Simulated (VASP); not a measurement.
Wanted: the native input for a VASP 6.6.1 run.

| Property | Result |
| --- | --- |
| Task | relaxation of cell and atoms |
| Functional | PBEsol |
| Potentials or basis | VASP PAW PBE potentials, release 64 (Sn_d, Te) |
| Cutoff | 500 eV |
| k mesh | 10 × 10 × 10 |
| Occupations | gaussian, width 0.01 eV |
| Spin | no spin polarisation |
| Dipole correction | no |
| Further INCAR settings | ALGO = Normal; EDIFF = 1e-07; IBRION = 2; EDIFFG = -0.002; NSW = 100; ISIF = 3 |

The structure of SnTe lies in POSCAR:

```
SnTe
1.0
    0.0000000000      3.1444100012      3.1444100012
    3.1444100012      0.0000000000      3.1444100012
    3.1444100012      3.1444100012      0.0000000000
Sn Te
1 1
Direct
    0.0000000000      0.0000000000      0.0000000000
    0.5000000000      0.5000000000      0.5000000000
```

The input as run:

INCAR

```
PREC = Accurate
ENCUT = 500
EDIFF = 1E-7
ISMEAR = 0
SIGMA = 0.01
LREAL = False
LASPH = True
NELM = 120
ALGO = Normal
ISIF = 3
LWAVE = False
LCHARG = False
GGA = PS
IBRION = 2
NSW = 100
EDIFFG = -0.002
GGA_COMPAT = False
NELMIN = 4
```

KPOINTS

```
regular mesh
0
Gamma
  10 10 10
```

Potentials or basis: VASP PAW PBE potentials, release 64 (Sn_d, Te).

Launch:

```bash
$ cat potpaw_PBE.64/Sn_d/POTCAR potpaw_PBE.64/Te/POTCAR > POTCAR
$ mpirun -np 1 vasp_std > vasp.out
```

Results of the run:

- Pressure after relaxing: 0.0 GPa
- Band gap on the k mesh: 0.16 eV

Caveat: the relaxation stopped at its first step, so nothing moved; semilocal functionals underestimate gaps, and a narrow one can read as zero; the PAW data sets were made with another functional, which shifts forces and pressure a little; spin-orbit coupling is left out, which moves the levels of the heavy elements.

Wall time 27 s on 1 thread of Intel Xeon 8481C, on a shared host, peak memory 0.2 GiB.
